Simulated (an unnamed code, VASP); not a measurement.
## GaP: VASP beside the unnamed code

The input INCAR:

```
SYSTEM = GaP
  ALGO = Normal
  EDIFF = 1E-6
  ENCUT = 500
  GGA = PE
  GGA_COMPAT = .False.
  ISIF = 2
  ISMEAR = 0
  LASPH = .True.
  LCHARG = .False.
  LREAL = .False.
  LWAVE = .False.
  NBANDS = 16
  NELM = 120
  PREC = Accurate
  SIGMA = 0.02
```

The input KPOINTS:

```
k-points
0
Gamma
  12 12 12
  0 0 0
```

Contents of POSCAR:

```
GaP
1.0
    0.0000000000      2.7530578564      2.7530578564
    2.7530578564      0.0000000000      2.7530578564
    2.7530578564      2.7530578564      0.0000000000
Ga P
1 1
Direct
    0.0000000000      0.0000000000      0.0000000000
    0.2500000000      0.2500000000      0.2500000000
```

Input for the unnamed code:

```yaml
crystal:
  lattice:
    - [0.0, 2.7530578564, 2.7530578564]
    - [2.7530578564, 0.0, 2.7530578564]
    - [2.7530578564, 2.7530578564, 0.0]
  atoms:
    - { symbol: Ga, position: [0.0, 0.0, 0.0] }
    - { symbol: P, position: [0.25, 0.25, 0.25] }
basis:
  ecutwfc: 420
kpoints:
  mp_grid: { grid: [12, 12, 12] }
  band_path:
    path:
      - [[0.0, 0.0, 0.0], [-0.5, -0.5, 0.0], [-0.375, -0.375, 0.25]]
      - [[-0.375, 0.0, 0.375], [0.0, 0.0, 0.0], [0.0, 0.0, 0.5], [-0.5, -0.25, 0.25], [-0.5, -0.5, 0.0]]
    npoints: 10
hamiltonian:
  xc: pbe
scf:
  occupations: { method: gaussian, width: 0.02 }
  n_extra_bands: 7
output:
  forces: true
  stress: true
  eigenvalues: true
  write_density: true
  write_potential: true
  elf: true
  volumetric_format: npy
```

Alike in both runs: task single point; functional PBE; k mesh 12 × 12 × 12; occupations gaussian, width 0.02 eV; no spin polarisation.

|  | VASP | unnamed code |
| --- | --- | --- |
| version | VASP 6.6.1 | unnamed code |
| potentials or method | VASP PAW PBE potentials, release 64 (Ga_d, P) | scalar-relativistic, plane waves, PAW |
| plane-wave cutoff (eV) | 500 | 420 |
| valence electrons in the cell | 18 | 18 |

|  | VASP | unnamed code | unnamed code less VASP |
| --- | --- | --- | --- |
| gap on the k mesh at the Fermi level (eV) | 1.58 | 1.58 | +0.003 |
| least direct gap on the mesh (eV) | 1.58 | 1.58 | +0.003 |
| pressure (GPa) | -0.1 | 0.0 | +0.08 |

With one functional, cell and mesh, what is left measures potentials, basis and numerics.

Cost of the runs:

|  | VASP | unnamed code |
| --- | --- | --- |
| wall time | not given | 7.2 s |
| run on | 1 core | 1 thread |
| processor | Intel Xeon 8259CL | Intel Xeon at 2.3 GHz |
| launch command | `mpirun -np 1 vasp_std > vasp.out` | `dft run input.yaml --threads 1 --pin off --max-ram 3072MiB --backend cpu --events-out ev --progress --plain --runs-dir out` |

Each run was timed once on a host shared with other jobs, which can slow it. A run may also have computed things that aren't shown. The unnamed code was a development build. These times show the scale of the cost.
